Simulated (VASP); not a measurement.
# W (P6_3/mmc) in VASP: single point with PBEsol

Aim: the single point of W with PBEsol.

Program: VASP 6.6.1. These are calculated values, not measurements. Logs are shortened: lines on timing, memory, paths and dates and some standing lists are left out, and cuts for length are marked.

### 1 The cell of the first run

Symmetry: P6_3/mmc, No. 194, hexagonal system. The conventional cell has a = 2.845 Å, b = 2.845 Å, c = 4.608 Å, α = 90.00°, β = 90.00°, γ = 120.00°. Within 3.7 Å of W (site symmetry -6m2) lie 12 W at 2.83 to 2.84 Å.

This isn't the form of W at room conditions, which is bcc.

### 2 Single point, PBEsol

INCAR reads:

```
  PREC = Accurate
  ENCUT = 500
  EDIFF = 1E-6
  ISMEAR = -1
  SIGMA = 0.05
  LREAL = F
  LASPH = T
  NELM = 120
  ALGO = Normal
  ISIF = 2
  LWAVE = F
  LCHARG = F
  GGA = PS
  NBANDS = 21
  GGA_COMPAT = F
```

KPOINTS reads:

```
Automatic mesh
0
Gamma
  12 12 7
```

POSCAR reads:

```
W
1.0
    2.8445100090      0.0000000000      0.0000000000
   -1.4222550045      2.4634179291      0.0000000000
    0.0000000000      0.0000000000      4.6081062146
W
2
Direct
    0.3333333333      0.6666666667      0.2500000000
    0.6666666667      0.3333333333      0.7500000000
```

Potentials or basis: VASP PAW PBE potentials, release 64 (W_sv).

Started as:

```
$ cat potpaw_PBE.64/W_sv/POTCAR > POTCAR
$ mpirun -np 1 vasp_std > vasp.out
```

OUTCAR:

```text
PREC = Accurate
   ENCUT = 500
   EDIFF = 1E-6
   ISMEAR = -1
   LREAL = F
   LASPH = T
   NELM = 120
   ISIF = 2
   GGA = PS

 ion  position               nearest neighbor table
   1  0.333  0.667  0.250-   2 2.83   2 2.83   2 2.83   2 2.83   2 2.83   2 2.83
   2  0.667  0.333  0.750-   1 2.83   1 2.83   1 2.83   1 2.83   1 2.83   1 2.83

  LATTYP: Found a hexagonal cell.
 ALAT       =     2.8445100090
 C/A-ratio  =     1.6200000000

  Lattice vectors:

 A1 = (   2.8445100090,   0.0000000000,   0.0000000000)
 A2 = (  -1.4222550045,   2.4634179291,   0.0000000000)
 A3 = (   0.0000000000,   0.0000000000,   4.6081062146)

Analysis of symmetry for initial positions (statically):
=====================================================================
 Subroutine PRICEL returns:
 Original cell was already a primitive cell.

 Routine SETGRP: Setting up the symmetry group for a
 hexagonal supercell.

 Subroutine GETGRP returns: Found 24 space group operations
 (whereof 12 operations were pure point group operations)
 out of a pool of 24 trial point group operations.

The static configuration has the point symmetry D_3d.
 The point group associated with its full space group is D_6h.

Analysis of symmetry for dynamics (positions and initial velocities):
=====================================================================
 Subroutine PRICEL returns:
 Original cell was already a primitive cell.

 Routine SETGRP: Setting up the symmetry group for a
 hexagonal supercell.

 Subroutine GETGRP returns: Found 24 space group operations
 (whereof 12 operations were pure point group operations)
 out of a pool of 24 trial point group operations.

The dynamic configuration has the point symmetry D_3d.
 The point group associated with its full space group is D_6h.

 Subroutine INISYM returns: Found 24 space group operations
 (whereof 12 operations are pure point group operations),
 and found     1 'primitive' translations

----------------------------------------------------------------------------------------

                                     Primitive cell

  volume of cell :      32.2900

  direct lattice vectors                    reciprocal lattice vectors
     2.844510009  0.000000000  0.000000000     0.351554397  0.202970026  0.000000000
    -1.422255004  2.463417929  0.000000000     0.000000000  0.405940051  0.000000000
     0.000000000  0.000000000  4.608106215     0.000000000  0.000000000  0.217008887

  length of vectors
     2.844510009  2.844510009  4.608106215     0.405940051  0.405940051  0.217008887

  position of ions in fractional coordinates (direct lattice)
     0.333333333  0.666666667  0.250000000
     0.666666667  0.333333333  0.750000000

  ion indices of the primitive-cell ions
   primitive index   ion index
                 1           1
                 2           2

----------------------------------------------------------------------------------------

 KPOINTS: Automatic mesh

Automatic generation of k-mesh.
 Grid dimensions read from file:
 generate k-points for:   12   12    7

 Generating k-lattice:

  Cartesian coordinates                     Fractional coordinates (reciprocal lattice)
     0.029296200  0.016914169  0.000000000     0.083333333 -0.000000000  0.000000000
     0.000000000  0.033828338  0.000000000     0.000000000  0.083333333  0.000000000
     0.000000000  0.000000000  0.031001270     0.000000000  0.000000000  0.142857143

  Length of vectors
     0.033828338  0.033828338  0.031001270

  Shift w.r.t. Gamma in fractional coordinates (k-lattice)
     0.000000000  0.000000000  0.000000000

 Subroutine IBZKPT returns following result:
 ===========================================

 Found     76 irreducible k-points:

 Following reciprocal coordinates:
            Coordinates               Weight
  0.000000  0.000000  0.000000      1.000000
  0.083333  0.000000  0.000000      6.000000
  0.166667 -0.000000  0.000000      6.000000
  0.250000 -0.000000  0.000000      6.000000
  0.333333  0.000000  0.000000      6.000000
  0.416667 -0.000000  0.000000      6.000000
[... 16 lines left out ...]
  0.250000 -0.000000  0.142857     12.000000
  0.333333  0.000000  0.142857     12.000000
 [... further k-points ...]
   k-points           NKPTS =     76   k-points in BZ     NKDIM =     76   number of bands    NBANDS=     21
   number of dos      NEDOS =    301   number of ions     NIONS =      2
   total plane-waves  NPLWV =  20736
   dimension x,y,z NGX =    24 NGY =   24 NGZ =   36
   dimension x,y,z NGXF=    48 NGYF=   48 NGZF=   72
   ions per type =               2
   NGX,Y,Z   is equivalent  to a cutoff of  14.03, 14.03, 12.99 a.u.
   NGXF,Y,Z  is equivalent  to a cutoff of  28.05, 28.05, 25.98 a.u.
 SYSTEM =  unknown system
   PREC   = accura    normal or accurate (medium, high low for compatibility)
   ISTART =      0    job   : 0-new  1-cont  2-samecut
   ICHARG =      2    charge: 1-file 2-atom 10-const
   ISPIN  =      1    spin polarized calculation?
   LNONCOLLINEAR =      F non collinear calculations
   LSORBIT =      F    spin-orbit coupling
   LASPH  =      T    aspherical Exc in radial PAW
   ENCUT  =  500.0 eV  36.75 Ry    6.06 a.u.   5.19  5.19  8.40*2*pi/ulx,y,z
   NELM   =    120;   NELMIN=  2; NELMDL= -5     # of ELM steps
   EDIFF  = 0.1E-05   stopping-criterion for ELM
   LREAL  =      F    real-space projection
   EDIFFG = 0.1E-04   stopping-criterion for IOM
   NSW    =      0    number of steps for IOM
   IBRION =     -1    ionic relax: 0-MD 1-quasi-New 2-CG
   NFREE  =      0    steps in history (QN), initial steepest desc. (CG)
   ISIF   =      2    stress and relaxation
   ISYM   =      2    0-nonsym 1-usesym 2-fastsym
   POTIM  = 0.5000    time-step for ionic-motion
   TEBEG  =    0.0;   TEEND  =   0.0 temperature during run
   PSTRESS=    0.0 pullay stress
   NELECT =      28.0000    total number of electrons
   NUPDOWN=      -1.0000    fix difference up-down
   EMIN   =  10.00;   EMAX   =-10.00  energy-range for DOS
   EFERMI =   0.00;   METHOD = LEGACY
   ISMEAR =    -1;   SIGMA  =   0.05  broadening in eV -4-tet -1-fermi 0-gaus
   EFERMI_NEDOS =   21; number of points for ismear=-14 and -15
   IALGO  =     38    algorithm
   IMIX   =      4    mixing-type and parameters
     AMIX     =   0.40;   BMIX     =  1.00
     AMIX_MAG =   1.60;   BMIX_MAG =  1.00
  volume/ion in A,a.u.               =      16.15       108.95
  Fermi-wavevector in a.u.,A,eV,Ry     =   1.561127  2.950102 33.158985  2.437117
  Thomas-Fermi vector in A             =   2.664238
   LORBIT       =      0    0 simple, 1 ext, 2 COOP (PROOUT), +10 PAW based schemes
   GGA     = PS    functional components
   LHFCALC =     F    Hartree Fock is set to
   AEXX    =    0.0000 exact exchange contribution
   IVDW    =     0    specifies the selected vdW correction
   LEPSILON=     F    determine dielectric tensor
   LRPA    =     F    only Hartree local field effects (RPA)
 non-spin polarized calculation
  energy-cutoff  :      500.00
  volume of cell :       32.29
 maximum number of plane-waves:       834
 NGX is ok and might be reduce to    24

 number of electron      28.0000001 magnetization

 Free energy of the ion-electron system (eV)
  ---------------------------------------------------
  ext. energy  EPLUGINS =         0.00000000
  ---------------------------------------------------
  free energy    TOTEN  =       -26.44918277 eV

  energy without entropy =      -26.42291300  energy(sigma->0) =      -26.43604788

 E-fermi :  10.5711     XC(G=0): -13.6433

 val. band max:       10.5708991112   @ k =   0.2500   0.2500   0.2857
 cond. band min:      10.5740438248   @ k =   0.2500   0.2500   0.0000
 fundamental gap:      0.0031447136
 Fermi energy:        10.5710817770

 k-point     1 :       0.0000    0.0000    0.0000
  band No.  band energies     occupation
      1     -63.0166      2.00000
      2     -62.8975      2.00000
      3     -27.8389      2.00000
      4     -26.8102      2.00000
      5     -26.8102      2.00000
      6     -26.6399      2.00000
[... 13 lines left out ...]
     20      14.9275      0.00000
     21      20.6491      0.00000

 k-point     2 :       0.0833    0.0000    0.0000
  band No.  band energies     occupation
      1     -63.0098      2.00000
      2     -62.8944      2.00000
      3     -27.8124      2.00000
      4     -26.8732      2.00000
      5     -26.8303      2.00000
      6     -26.7054      2.00000
[... 13 lines left out ...]
     20      15.8522      0.00000
     21      20.6688      0.00000

 k-point     3 :       0.1667   -0.0000    0.0000
  band No.  band energies     occupation
      1     -62.9911      2.00000
      2     -62.8861      2.00000
      3     -27.7363      2.00000
      4     -27.0447      2.00000
      5     -26.8834      2.00000
      6     -26.8798      2.00000
[... 13 lines left out ...]
     20      17.6119      0.00000
     21      20.5380      0.00000

 k-point     4 :       0.2500   -0.0000    0.0000
  band No.  band energies     occupation
      1     -62.9646      2.00000
      2     -62.8758      2.00000
      3     -27.6215      2.00000
      4     -27.2771      2.00000
      5     -27.1075      2.00000
      6     -26.9528      2.00000
[... 13 lines left out ...]
     20      19.4905      0.00000
     21      20.1278      0.00000

 k-point     5 :       0.3333    0.0000    0.0000
  band No.  band energies     occupation
      1     -62.9360      2.00000
      2     -62.8673      2.00000
      3     -27.5068      2.00000
      4     -27.4858      2.00000
      5     -27.3247      2.00000
      6     -27.0195      2.00000
[... 13 lines left out ...]
     20      19.7203      0.00000
     21      21.1960      0.00000

 k-point     6 :       0.4167   -0.0000    0.0000
  band No.  band energies     occupation
      1     -62.9125      2.00000
      2     -62.8636      2.00000
      3     -27.6728      2.00000
      4     -27.4782      2.00000
      5     -27.3590      2.00000
      6     -27.0671      2.00000
[... 13 lines left out ...]
     20      19.7831      0.00000
     21      20.4652      0.00000

 k-point     7 :       0.5000   -0.0000    0.0000
  band No.  band energies     occupation
      1     -62.9027      2.00000
      2     -62.8635      2.00000
      3     -27.7329      2.00000
      4     -27.5333      2.00000
      5     -27.2991      2.00000
      6     -27.0842      2.00000
[... 13 lines left out ...]
     20      17.9997      0.00000
     21      20.6277      0.00000
[... 291 lines left out ...]
      1     -63.0107      2.00000
      2     -62.9034      2.00000
      3     -27.7815      2.00000
      4     -26.8018      2.00000
      5     -26.8018      2.00000
      6     -26.6625      2.00000
[... 13 lines left out ...]
     20      14.9618      0.00000
     21      21.5226      0.00000

 k-point    21 :       0.0833    0.0000    0.1429
  band No.  band energies     occupation
      1     -63.0042      2.00000
      2     -62.9001      2.00000
      3     -27.7583      2.00000
      4     -26.8633      2.00000
      5     -26.8214      2.00000
      6     -26.7400      2.00000
[... 13 lines left out ...]
     20      15.6285      0.00000
     21      21.5554      0.00000

 k-point    22 :       0.1667   -0.0000    0.1429
  band No.  band energies     occupation
      1     -62.9860      2.00000
      2     -62.8913      2.00000
      3     -27.6936      2.00000
      4     -27.0292      2.00000
      5     -26.9155      2.00000
      6     -26.8732      2.00000
[... 13 lines left out ...]
     20      16.9615      0.00000
     21      21.4720      0.00000

 k-point    23 :       0.2500   -0.0000    0.1429
  band No.  band energies     occupation
      1     -62.9602      2.00000
      2     -62.8802      2.00000
      3     -27.6089      2.00000
      4     -27.2434      2.00000
      5     -27.1386      2.00000
      6     -26.9412      2.00000
[... 13 lines left out ...]
     20      18.1991      0.00000
     21      21.2476      0.00000

 k-point    24 :       0.3333    0.0000    0.1429
  band No.  band energies     occupation
      1     -62.9326      2.00000
      2     -62.8707      2.00000
      3     -27.5990      2.00000
      4     -27.3968      2.00000
      5     -27.3158      2.00000
      6     -27.0067      2.00000
[... 13 lines left out ...]
     20      18.8707      0.00000
     21      21.0434      0.00000

 [... further k-points ...]

------------------------ aborting loop because EDIFF is reached ----------------------------------------

  FORCE on cell =-STRESS in cart. coord.  units (eV):
  Direction    XX          YY          ZZ          XY          YZ          ZX
  --------------------------------------------------------------------------------------
  -------------------------------------------------------------------------------------
  Total       -1.5136172     -1.5136172      1.2050327      0.0000000      0.0000000      0.0000000
  in kB      -75.1032274    -75.1032274     59.7917639      0.0000000      0.0000000      0.0000000
  external PRESSURE =     -30.1382303 kB  Pullay stress =       0.0000000 kB

 VOLUME and BASIS-vectors are now :
 -----------------------------------------------------------------------------
  energy-cutoff  :      500.00
  volume of cell :       32.29
      direct lattice vectors                 reciprocal lattice vectors
     2.844510009  0.000000000  0.000000000     0.351554397  0.202970026  0.000000000
    -1.422255004  2.463417929  0.000000000     0.000000000  0.405940051  0.000000000
     0.000000000  0.000000000  4.608106215     0.000000000  0.000000000  0.217008887

 POSITION                                       TOTAL-FORCE (eV/Angst)
 -----------------------------------------------------------------------------------
     -0.00000      1.64228      1.15203        -0.000000      0.000000      0.000000
      1.42226      0.82114      3.45608         0.000000     -0.000000      0.000000
 -----------------------------------------------------------------------------------
    total drift:                                0.000000     -0.000000      0.000000

  FREE ENERGIE OF THE ION-ELECTRON SYSTEM (eV)
  ---------------------------------------------------
  free  energy   TOTEN  =       -26.4491827707 eV

  energy  without entropy=      -26.4229129974  energy(sigma->0) =      -26.43604788
```

It took 22 s on 1 thread of Intel Xeon (Emerald Rapids), shared host; peak memory 0.18 GiB.

Results:

| Property | Result |
| --- | --- |
| Free energy | -26.4492 eV |
| Pressure | -3.0 GPa |
| Band gap on the k mesh | zero (bands 14 and 15 overlap by 1.37 eV) |

Stress tensor (GPa, compression positive):
```
-7.51  0.00  0.00
 0.00 -7.51  0.00
 0.00  0.00  5.98
```

Levels at points of the mesh, in eV from the Fermi level:
| k point | band 11 | band 12 | band 13 | band 14 | band 15 | band 16 | band 17 | band 18 |
| --- | --- | --- | --- | --- | --- | --- | --- | --- |
| (0.00, 0.00, 0.00) | -0.57 | -0.57 | -0.57 | 0.28 | 0.28 | 0.76 | 1.26 | 1.26 |
| (0.50, 0.00, 0.00) | -4.31 | -1.21 | -0.88 | -0.53 | 0.28 | 5.04 | 5.43 | 5.58 |

Caveat: the stress differs along the axes, from -8 to 6 GPa; the PAW data sets were made with another functional, which shifts forces and pressure a little; spin-orbit coupling is left out, which moves the levels of the heavy elements.
